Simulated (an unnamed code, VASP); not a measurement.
## One calculation of MoSe2, two programs

INCAR

```
PREC = Accurate
ENCUT = 400
EDIFF = 1E-6
ISMEAR = 0
SIGMA = 0.02
LREAL = False
LASPH = True
NELM = 120
ALGO = Normal
ISIF = 2
LWAVE = False
LCHARG = True
LDIPOL = True
IDIPOL = 3
DIPOL = 0.5 0.5 0.500
GGA = PE
IVDW = 12
LELF = True
LVHAR = True
LVACPOTAV = True
NBANDS = 20
GGA_COMPAT = False
NELMDL = -8
```

File KPOINTS:

```
regular mesh
0
Gamma
  9 9 1
```

The input POSCAR:

```
MoSe2
1.0
    3.2820000000      0.0000000000      0.0000000000
   -1.6410000000      2.8422953752      0.0000000000
    0.0000000000      0.0000000000     32.6832869434
Se Mo
2 1
Direct
    0.3333333333      0.6666666667      0.4496264475
    0.3333333333      0.6666666667      0.5503507108
    0.0000000000      0.0000000000      0.4999876645
```

Input for the unnamed code:

```yaml
crystal:
  lattice:
    - [3.282, 0.0, 0.0]
    - [-1.641, 2.8422953752, 0.0]
    - [0.0, 0.0, 32.6832869434]
  atoms:
    - { symbol: Se, position: [0.3333333333, 0.6666666667, 0.4496264475] }
    - { symbol: Mo, position: [0.0, 0.0, 0.4999876645] }
    - { symbol: Se, position: [0.3333333333, 0.6666666667, 0.5503507108] }
  periodic: [true, true, false]
basis:
  ecutwfc: 420
kpoints:
  mp_grid: { grid: [9, 9, 1] }
hamiltonian:
  xc: pbe
  pseudopotentials: { kind: paw, paw: { folder: soft_1 } }
  dispersion: d3bj
scf:
  occupations: { method: gaussian, width: 0.02 }
output:
  forces: true
  stress: true
  eigenvalues: true
```

Alike in both runs: task single point; functional PBE; dispersion D3(BJ); k mesh 9 × 9 × 1; occupations gaussian, width 0.02 eV; no spin polarisation.

|  | VASP | unnamed code |
| --- | --- | --- |
| version | VASP 6.6.1 | unnamed code |
| potentials or method | VASP PAW PBE potentials, release 64 (Se, Mo_sv), cutoff 400 eV | scalar-relativistic, plane waves, PAW |
| valence electrons in the cell | 26 | 46 |

VASP gave:

```
gap on the k mesh at the Fermi level (eV) : 1.52
least direct gap on the mesh (eV)         : 1.52
rms of the force components (eV/Å)        : 0.254
```

Question: Which values does the unnamed code return?

Answer: gap on the k mesh at the Fermi level (eV): 1.52; least direct gap on the mesh (eV): 1.52; rms of the force components (eV/Å): 0.234.

VASP's potentials hold 26 valence electrons a cell and the unnamed code's 46, so a difference there can come from the potentials and not from the codes. The unnamed code's warnings: structure snapped to symmetry.

Run times:

- unnamed code: 10 s of wall time on 2 threads of an Arm Neoverse N1, started by `dft run input.yaml --threads 2 --pin off --max-ram 6144MiB --backend cpu --events-out ev --progress --plain --runs-dir out`.

Each run was timed once on a host shared with other jobs, which can slow it. A run may also have computed things that aren't shown. The unnamed code was a development build.
